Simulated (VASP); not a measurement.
# CuO (C2/c) in VASP: vibrations by perturbation theory with LDA

Aim: the vibrations by perturbation theory of CuO with LDA.

Everything below comes from runs of VASP 6.6.1. Logs are shortened: lines on timing, memory, paths and dates and some standing lists are left out, and cuts for length are marked.

**1. The cell of the first run**

The structure is monoclinic, space group C2/c (No. 15). The conventional cell has a = 4.684 Å, b = 3.423 Å, c = 5.129 Å, α = 90.00°, β = 99.54°, γ = 90.00°. Cu (site symmetry -1) has 4 O at 1.95 to 1.96 Å within 2.6 Å. O (site symmetry 2) has 6 Cu at 1.95 to 2.78 Å and 6 O at 2.62 to 2.90 Å within 3.0 Å.

**2. Vibrations by perturbation theory, LDA**

INCAR reads:

```
PREC     = Accurate       # precision mode
ENCUT    = 520            # plane-wave cutoff, eV
EDIFF    = 1E-8           # SCF threshold, eV
ISMEAR   = -1             # smearing method
SIGMA    = 0.05           # smearing width, eV
LREAL    = F              # projectors in reciprocal space
LASPH    = T              # aspherical terms in the spheres
NELM     = 80             # most SCF steps
ALGO     = Normal         # electronic algorithm
ISIF     = 2              # what is computed and relaxed
LWAVE    = F              # write WAVECAR
LCHARG   = F              # write CHGCAR
NBANDS   = 25             # bands
IBRION   = 8              # ionic algorithm
NSW      = 1              # ionic steps
```

KPOINTS reads:

```
regular mesh
0
Gamma
  8 8 5
```

POSCAR reads:

```
CuO
1.0
    2.3418500000     -1.7113000000      0.0000000000
    2.3418500000      1.7113000000      0.0000000000
   -0.8500274268      0.0000000000      5.0578693947
Cu O
2 2
Direct
    0.5000000000      0.0000000000      0.5000000000
    0.0000000000      0.5000000000      0.0000000000
    0.4184000000      0.5816000000      0.7500000000
    0.5816000000      0.4184000000      0.2500000000
```

Potentials or basis: VASP PAW LDA potentials, release 64 (Cu, O).

On the command line:

```sh
$ cat potpaw_LDA.64/Cu/POTCAR potpaw_LDA.64/O/POTCAR > POTCAR
$ mpirun -np 1 vasp_std > vasp.out
```

OUTCAR:

```text
PREC = Accurate
   ENCUT = 520
   EDIFF = 1E-8
   ISMEAR = -1
   LREAL = F
   LASPH = T
   NELM = 80
   ISIF = 2
   IBRION = 8
   NSW = 1

 ion  position               nearest neighbor table
   1  0.500  0.000  0.500-   3 1.95   4 1.95   4 1.96   3 1.96
   2  0.000  0.500  0.000-   4 1.95   3 1.95   4 1.96   3 1.96
   3  0.418  0.582  0.750-   2 1.95   1 1.95   2 1.96   1 1.96
   4  0.582  0.418  0.250-   1 1.95   2 1.95   2 1.96   1 1.96

  LATTYP: Found a base centered monoclinic cell.
 ALAT       =     4.6837000000
 B/A-ratio  =     0.7307470589
 C/A-ratio  =     1.0950317057
 COS(beta)  =    -0.1657361228

  Lattice vectors:

 A1 = (   2.3418500000,  -1.7113000000,   0.0000000000)
 A2 = (   2.3418500000,   1.7113000000,   0.0000000000)
 A3 = (  -0.8500274268,   0.0000000000,   5.0578693947)

Analysis of symmetry for initial positions (statically):
=====================================================================
 Subroutine PRICEL returns:
 Original cell was already a primitive cell.

 Routine SETGRP: Setting up the symmetry group for a
 base centered monoclinic supercell.

 Subroutine GETGRP returns: Found  4 space group operations
 (whereof  2 operations were pure point group operations)
 out of a pool of  4 trial point group operations.

The static configuration has the point symmetry S_2 .
 The point group associated with its full space group is C_2h.

Analysis of symmetry for dynamics (positions and initial velocities):
=====================================================================
 Subroutine PRICEL returns:
 Original cell was already a primitive cell.

 Routine SETGRP: Setting up the symmetry group for a
 base centered monoclinic supercell.

 Subroutine GETGRP returns: Found  4 space group operations
 (whereof  2 operations were pure point group operations)
 out of a pool of  4 trial point group operations.

The dynamic configuration has the point symmetry S_2 .
 The point group associated with its full space group is C_2h.

 Subroutine INISYM returns: Found  4 space group operations
 (whereof  2 operations are pure point group operations),
 and found     1 'primitive' translations

----------------------------------------------------------------------------------------

                                     Primitive cell

  volume of cell :      40.5399

  direct lattice vectors                    reciprocal lattice vectors
     2.341850000 -1.711300000  0.000000000     0.213506416 -0.292175539  0.035881968
     2.341850000  1.711300000  0.000000000     0.213506416  0.292175539  0.035881968
    -0.850027427  0.000000000  5.057869395     0.000000000  0.000000000  0.197711709

  length of vectors
     2.900484289  2.900484289  5.128800000     0.363646877  0.363646877  0.197711709

  position of ions in fractional coordinates (direct lattice)
     0.500000000  0.000000000  0.500000000
     0.000000000  0.500000000  0.000000000
     0.418400000  0.581600000  0.750000000
     0.581600000  0.418400000  0.250000000

  ion indices of the primitive-cell ions
   primitive index   ion index
                 1           1
                 2           2
                 3           3
                 4           4

----------------------------------------------------------------------------------------

 KPOINTS: regular mesh

Automatic generation of k-mesh.
 Grid dimensions read from file:
 generate k-points for:    8    8    5

 Generating k-lattice:

  Cartesian coordinates                     Fractional coordinates (reciprocal lattice)
     0.026688302 -0.036521942  0.004485246     0.125000000  0.000000000  0.000000000
     0.026688302  0.036521942  0.004485246     0.000000000  0.125000000  0.000000000
[... 86 lines left out ...]
   IVDW    =     0    specifies the selected vdW correction
   LEPSILON=     F    determine dielectric tensor
   LRPA    =     F    only Hartree local field effects (RPA)
 non-spin polarized calculation
  energy-cutoff  :      520.00
  volume of cell :       40.54
 maximum number of plane-waves:      1129
 NGX is ok and might be reduce to    24

--------------------------------------- Ionic step        1  -------------------------------------------

 number of electron      34.0000001 magnetization

 Free energy of the ion-electron system (eV)
  ---------------------------------------------------
  ext. energy  EPLUGINS =         0.00000000
  ---------------------------------------------------
  free energy    TOTEN  =       -23.15501698 eV

  energy without entropy =      -23.13747120  energy(sigma->0) =      -23.14624409

 E-fermi :   5.3821     XC(G=0): -12.4345

 val. band max:        5.3762905842   @ k =   0.5000  -0.0000   0.0000
 cond. band min:       5.4081569059   @ k =  -0.3750   0.3750   0.4000
 fundamental gap:      0.0318663217
 Fermi energy:         5.3821129046

 k-point     1 :       0.0000    0.0000    0.0000
  band No.  band energies     occupation
      1     -14.2385      2.00000
      2     -12.8431      2.00000
      3      -2.8170      2.00000
      4      -0.2136      2.00000
      5       0.1950      2.00000
      6       2.0467      2.00000
[... 661 lines left out ...]
     24      20.1384      0.00000
     25      20.5414      0.00000

 [... further k-points ...]

------------------------ aborting loop because EDIFF is reached ----------------------------------------

  FORCE on cell =-STRESS in cart. coord.  units (eV):
  Direction    XX          YY          ZZ          XY          YZ          ZX
  --------------------------------------------------------------------------------------
  -------------------------------------------------------------------------------------
  Total       -2.4376601     -1.3072977     -2.9232978      0.0000000      0.0000000      0.0664072
  in kB      -96.3387244    -51.6656937   -115.5316060      0.0000000      0.0000000      2.6244771
  external PRESSURE =     -87.8453414 kB  Pullay stress =       0.0000000 kB

 VOLUME and BASIS-vectors are now :
 -----------------------------------------------------------------------------
  energy-cutoff  :      520.00
  volume of cell :       40.54
      direct lattice vectors                 reciprocal lattice vectors
     2.341850000 -1.711300000  0.000000000     0.213506416 -0.292175539  0.035881968
     2.341850000  1.711300000  0.000000000     0.213506416  0.292175539  0.035881968
    -0.850027427  0.000000000  5.057869395     0.000000000  0.000000000  0.197711709

 POSITION                                       TOTAL-FORCE (eV/Angst)
 -----------------------------------------------------------------------------------
      0.74591     -0.85565      2.52893        -0.000000      0.000000      0.000000
      1.17092      0.85565      0.00000        -0.000000      0.000000      0.000000
      1.70433      0.27928      3.79340        -0.000000     -0.428451      0.000000
      2.12934     -0.27928      1.26447         0.000000      0.428451      0.000000
 -----------------------------------------------------------------------------------
    total drift:                                0.000000     -0.000000     -0.000000

  FREE ENERGIE OF THE ION-ELECTRON SYSTEM (eV)
  ---------------------------------------------------
  free  energy   TOTEN  =       -23.1550169792 eV

  energy  without entropy=      -23.1374711961  energy(sigma->0) =      -23.14624409

[... ionic steps 2 to 9 ...]

--------------------------------------- Ionic step       10  -------------------------------------------

------------------------ aborting loop because EDIFF is reached ----------------------------------------

--------------------------------------- Ionic step       11  -------------------------------------------

------------------------ aborting loop because EDIFF is reached ----------------------------------------

--------------------------------------- Ionic step       12  -------------------------------------------

 Free energy of the ion-electron system (eV)
  ---------------------------------------------------
  ---------------------------------------------------
  free energy    TOTEN  =        -0.37204972 eV

  energy without entropy =       -0.37204972

------------------------ aborting loop because EDIFF is reached ----------------------------------------

 INTERNAL STRAIN TENSOR  FOR ION    3  DIRECTION 3   (eV/Angst):
 -----------------------------------------------------------------------------
     0.00129 -2.19355 -0.00197
    -2.02914 -0.00114 -4.31012
    -0.00196 -4.51394 -0.02206

 INTERNAL STRAIN TENSOR FOR ION    4 for displacements in x,y,z  (eV/Angst):
          X           Y           Z          XY          YZ          ZX
  --------------------------------------------------------------------------------
  x     0.00000     0.00000     0.00000     1.27860     2.99669     0.00000
  y     0.46358     4.45342     4.52937     0.00000     0.00000     3.95954
  z     0.00000     0.00000     0.00000     2.02914     4.51394     0.00000

 SECOND DERIVATIVES (NOT SYMMETRIZED)
 ------------------------------------
               1X          1Y          1Z          2X          2Y          2Z          3X          3Y          3Z          4X          4Y          4Z
  1X    -9.523445   -4.363934    0.892349    0.323538    0.173444   -0.101331    4.599953    2.095245   -0.395509    4.599953    2.095245   -0.395509
  1Y    -4.364175   -7.439191   -1.716816   -0.172297    0.710572   -0.225410    2.268236    3.364310    0.971113    2.268236    3.364310    0.971113
  1Z     0.892622   -1.717247  -14.272792   -0.101475    0.224596    4.288088   -0.395574    0.746325    4.992352   -0.395574    0.746325    4.992352
  2X     0.323538   -0.173444   -0.101331   -9.523445    4.363934    0.892349    4.599953   -2.095245   -0.395509    4.599953   -2.095245   -0.395509
  2Y     0.172297    0.710572    0.225410    4.364175   -7.439191    1.716816   -2.268236    3.364310   -0.971113   -2.268236    3.364310   -0.971113
  2Z    -0.101475   -0.224596    4.288088    0.892622    1.717247  -14.272792   -0.395574   -0.746325    4.992352   -0.395574   -0.746325    4.992352
  3X     4.583987    2.268932   -0.402183    4.583987   -2.268932   -0.402183   -7.194205    0.000000    0.911729   -1.973768    0.000000   -0.107362
  3Y     2.099196    3.343908    0.749266   -2.099196    3.343908   -0.749266    0.000000   -5.644186    0.000000    0.000000   -1.043631    0.000000
  3Z    -0.411789    0.972702    5.011758   -0.411789   -0.972702    5.011758    0.935243    0.000000  -11.420856   -0.111665    0.000000    1.397339
  4X     4.583987    2.268932   -0.402183    4.583987   -2.268932   -0.402183   -1.973768    0.000000   -0.107362   -7.194205    0.000000    0.911729
  4Y     2.099196    3.343908    0.749266   -2.099196    3.343908   -0.749266    0.000000   -1.043631    0.000000    0.000000   -5.644186    0.000000
  4Z    -0.411789    0.972702    5.011758   -0.411789   -0.972702    5.011758   -0.111665    0.000000    1.397339    0.935243    0.000000  -11.420856

 Eigenvectors and eigenvalues of the dynamical matrix
 ----------------------------------------------------

   1 f  =   14.184646 THz    89.124761 2PiTHz  473.148869 cm-1    58.662957 meV
             X         Y         Z           dx          dy          dz
      0.745911 -0.855650  2.528935     0.180178    0.034977   -0.259955
      1.170925  0.855650  0.000000     0.180178   -0.034977   -0.259955
      1.704329  0.279284  3.793402    -0.358861    0.000000    0.519572
      2.129343 -0.279284  1.264467    -0.358861   -0.000000    0.519572
[... 71 lines left out ...]
  12 f/i=    0.018085 THz     0.113633 2PiTHz    0.603261 cm-1     0.074795 meV
             X         Y         Z           dx          dy          dz
      0.745911 -0.855650  2.528935    -0.001522   -0.631403   -0.000443
      1.170925  0.855650  0.000000     0.001522   -0.631403    0.000443
      1.704329  0.279284  3.793402     0.000000   -0.318321    0.000000
      2.129343 -0.279284  1.264467     0.000000   -0.318321    0.000000

--------------------------------------------------------------------------------------------------------

 ELASTIC MODULI CONTR FROM IONIC RELAXATION (kBar)
 Direction    XX          YY          ZZ          XY          YZ          ZX
 --------------------------------------------------------------------------------
 XX          -3.6922    -35.4702    -36.0751     -0.0000     -0.0000    -31.5365
 YY         -35.4702   -340.7496   -346.5608     -0.0000     -0.0000   -302.9604
 ZZ         -36.0751   -346.5608   -352.4711     -0.0000     -0.0000   -308.1271
 XY          -0.0000     -0.0000     -0.0000    -57.3885   -131.0453     -0.0000
 YZ          -0.0000     -0.0000     -0.0000   -131.0453   -299.3966     -0.0000
 ZX         -31.5365   -302.9604   -308.1271     -0.0000     -0.0000   -269.3620
 --------------------------------------------------------------------------------
```

Run time: 18 min. Hardware: 1 thread of Intel Xeon 6975P-C (Granite Rapids), shared host; peak memory 0.42 GiB.

What came out:

| Item | Value |
| --- | --- |
| Highest phonon frequency at Γ, LO-TO splitting left out | 473 cm⁻¹ |

Phonon frequencies in cm⁻¹ (negative: imaginary):
| q point | frequencies |
| --- | --- |
| (0.000, 0.000, 0.000) | -1 -1 0 146 163 280 281 294 398 445 469 473 |

Caveat: the cell stands under pressure or tension, which shifts response properties.
